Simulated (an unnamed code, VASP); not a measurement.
## Si3Se2: VASP beside the unnamed code

```
Si Se
1.0
     4.76125    0.00000    0.00000
    -2.38063    4.12337    0.00000
     0.00000    0.00000    5.46375
Si Se
3 2
Direct
  0.08941 0.50000 0.00000
  0.50000 0.58941 0.00000
  0.41059 0.91059 0.00000
  0.00000 0.00000 0.33333
  0.00000 0.00000 0.66667
```

Alike in both runs: task relaxation of cell and atoms; functional PBE; k mesh 6 × 6 × 4; occupations gaussian, width 0.1 eV; no spin polarisation.

```csv
,VASP,unnamed code
version,VASP 6.6.1,unnamed code
potentials or method,"VASP PAW PBE potentials, release 64 (Si, Se), cutoff 600 eV","scalar-relativistic, plane waves, PAW"
valence electrons in the cell,24,44
```

VASP gave:

```
gap on the k mesh at the Fermi level, each at its own relaxed structure (eV) : none
relaxed volume (Å³/atom)                                                     : 29.28
relaxed cell length with the largest relative difference (Å)                 : 7.293
```

**Question.** Which values does the unnamed code return?

**Answer.** gap on the k mesh at the Fermi level, each at its own relaxed structure (eV): none; relaxed volume (Å³/atom): 29.44; relaxed cell length with the largest relative difference (Å): 7.308.

A gap of «none» marks a metal or a gap that the smearing closes. VASP's potentials hold 24 valence electrons a cell and the unnamed code's 44, so a difference there can come from the potentials and not from the codes.

Noted on VASP's run: the volume moved by over 15 %.

Cost of the runs:

|  | VASP | unnamed code |
| --- | --- | --- |
| wall time | not given | 125 s |
| run on | 1 core | 1 thread |
| processor | Intel Xeon 6975P-C (Granite Rapids) | Arm Neoverse V1 |
| launch command | `mpirun -np 1 vasp_std > vasp.out` | `dft run input.yaml --threads 1 --pin off --max-ram 2560MiB --backend cpu --events-out ev --progress --plain --runs-dir out` |

Each run was timed once on a host shared with other jobs, which can slow it. The unnamed code's time covers its whole relaxation, of 14 steps. The unnamed code was a development build. These times show the scale of the cost.
